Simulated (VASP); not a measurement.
Input of a VASP 6.6.1 run:

The input INCAR:

```
SYSTEM = Cr
PREC = Accurate
ENCUT = 520
EDIFF = 1E-6
ISMEAR = 0
SIGMA = 0.1
LREAL = .False.
LASPH = .True.
NELM = 60
ALGO = Normal
ISIF = 2
LWAVE = .False.
LCHARG = .False.
GGA = PE
NBANDS = 12
```

File KPOINTS:

```
regular mesh
0
Gamma
  20 20 20
  0 0 0
```

Contents of POSCAR:

```
Cr
1.0
   -1.5328195428      1.5328195428      1.5328195428
    1.5328195428     -1.5328195428      1.5328195428
    1.5328195428      1.5328195428     -1.5328195428
Cr
1
Direct
    0.0000000000      0.0000000000      0.0000000000
```

Potentials or basis: VASP PAW PBE potentials, release 64 (Cr_pv).

The run is started by

```console
$ cat potpaw_PBE.64/Cr_pv/POTCAR > POTCAR
$ mpirun -np 1 vasp_std > vasp.out
```

Task: What does it give for the band gap on the k mesh?

Result: Zero (band 6 reaches 9.88 eV, above the bottom of band 7 at 7.43 eV).

Task: What does it give for the pressure?

Result: -35.5 GPa.

Caveat: the cell differs from its parent crystal (W replaced by Cr, lengths x 0.915, strained); the run has no spin polarisation. Spin polarisation is off, so any magnetic state and its effect on volume and gap are missing.

Time and hardware: the PBE single point behind this took 28 s (wall time) on one MPI rank of Intel Xeon Platinum 8488C (Sapphire Rapids). The host was shared, so the time is rough.
